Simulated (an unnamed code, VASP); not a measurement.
**WC: VASP beside the unnamed code**

```
W C
1.0
     0.00000    2.17797    2.17797
     2.17797    0.00000    2.17797
     2.17797    2.17797    0.00000
W C
1 1
Direct
  0.00000 0.00000 0.00000
  0.50000 0.50000 0.50000
```

Alike in both runs: task single point; functional r2SCAN; k mesh 11 × 11 × 11; occupations fermi-dirac, width 0.1 eV; no spin polarisation.

|  | VASP | unnamed code |
| --- | --- | --- |
| version | VASP 6.6.1 | unnamed code |
| potentials or method | VASP PAW PBE potentials, release 64 (W_sv, C_h), cutoff 1430 eV | plane waves, PAW |
| valence electrons in the cell | 18 | 18 |

The unnamed code gave:

* pressure (GPa): 2.6

Q: What did VASP give for the same quantities?

A: Pressure (GPa): 4.2.

VASP's potentials were made for PBE, not for r2SCAN. The functional is the same, so the differences come from potentials, cutoffs and numerics.

Spin-orbit coupling is off throughout.
